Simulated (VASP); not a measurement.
Wanted: the native input for a VASP 6.6.1 run.

```
Task                   : relaxation of cell and atoms
Functional             : PBE
Potentials or basis    : VASP PAW PBE potentials, release 64 (Ga_d, Si, S)
Cutoff                 : 500 eV
k mesh                 : 4 × 4 × 4
Occupations            : gaussian, width 0.15 eV
Spin                   : no spin polarisation
Dipole correction      : no
Further INCAR settings : ALGO = Normal; EDIFF = 1e-07; IBRION = 2; EDIFFG = -0.08; NSW = 36; ISIF = 3
```

The structure of Ga2SiS lies in POSCAR:

```
Ga2SiS
1.0
    4.8244153800      0.0000000000      0.0000000000
   -2.4122076900      4.1780662800      0.0000000000
    0.0000000000      0.0000000000      4.0310933400
Ga Si S
2 1 1
Direct
    0.0000000000      0.0000000000      0.5000000000
    0.0000000000      0.0000000000      0.0000000000
    0.6666666700      0.3333333300      0.0000000000
    0.3333333300      0.6666666700      0.5000000000
```

The cell was generated, and may not be a known phase.

These files were run (other wordings do the same):

INCAR

```
SYSTEM = Ga2SiS
  PREC = Accurate
  ENCUT = 500
  EDIFF = 1E-7
  ISMEAR = 0
  SIGMA = 0.15
  LREAL = .FALSE.
  LASPH = .TRUE.
  NELM = 120
  ALGO = Normal
  ISIF = 3
  LWAVE = .FALSE.
  LCHARG = .FALSE.
  GGA = PE
  IBRION = 2
  NSW = 36
  EDIFFG = -0.08
  GGA_COMPAT = .FALSE.
  NELMIN = 4
```

KPOINTS

```
Automatic mesh
0
G
  4 4 4
  0 0 0
```

Potentials or basis: VASP PAW PBE potentials, release 64 (Ga_d, Si, S).

The run is started by

```bash
$ cat potpaw_PBE.64/Ga_d/POTCAR potpaw_PBE.64/Si/POTCAR potpaw_PBE.64/S/POTCAR > POTCAR
$ mpirun -np 1 vasp_std > vasp.out
```

Results of the run:

The relaxed volume is 21.60 Å³/atom. The relaxed cell is a = 4.177 Å, b = 4.177 Å, c = 5.717 Å, α = 90.00°, β = 90.00°, γ = 120.00° and the space group after relaxing (to 0.1 Å) is P-6m2 (No. 187). The energy gained by relaxing is 768.7 meV/atom and the ionic steps are 11. The pressure after relaxing is 0.0 GPa and the band gap on the k mesh is zero (bands 18 and 19 overlap by 0.71 eV).

Caveat: the k points lie up to 0.43 Å⁻¹ apart in the final cell, too coarse for converged energies and pressures of a metal; a cell axis changed by over 15 % at a fixed basis, so the end point is rough.

It took 6.6 min on 1 thread of Intel Xeon 8481C, on a shared host, peak memory 0.21 GiB.
